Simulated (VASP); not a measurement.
BiS7, 8 atoms in the cell. Symmetry: F-43m, No. 216, cubic system. Conventional cell: a = 8.794 Å, b = 8.794 Å, c = 8.794 Å, α = 90.00°, β = 90.00°, γ = 90.00°. Within 4.1 Å of Bi (site symmetry -43m) lie 16 S at 3.11 to 3.81 Å. S (site symmetry -43m) has 6 S at 2.19 Å within 2.9 Å. Within 2.9 Å of S (site symmetry 2mm) lie 1 S at 2.19 Å. The cell was generated, and may not be a known phase.

| Property | Result |
| --- | --- |
| Program | VASP 6.6.1 |
| Task | single point |
| Functional | PBE |
| Potentials or basis | VASP PAW PBE potentials, release 64 (Bi_d, S) |
| Cutoff | 500 eV |
| k mesh | 3 × 3 × 3 |
| Occupations | gaussian, width 0.2 eV |
| Spin | no spin polarisation |
| Dipole correction | no |
| Further INCAR settings | ALGO = Normal; EDIFF = 1e-06; NBANDS = 38 |

Potentials or basis: VASP PAW PBE potentials, release 64 (Bi_d, S).

Launch:

```bash
$ cat potpaw_PBE.64/Bi_d/POTCAR potpaw_PBE.64/S/POTCAR > POTCAR
$ mpirun -np 1 vasp_std > vasp.out
```

Hardware: 1 thread of Intel Xeon 8481C, on a shared host.

Question: Estimate the wall time of this run.

Answer: It took 32 s on 1 thread of Intel Xeon 8481C, on a shared host, peak memory 0.31 GiB. Counts: scf iterations 14, k points 4.
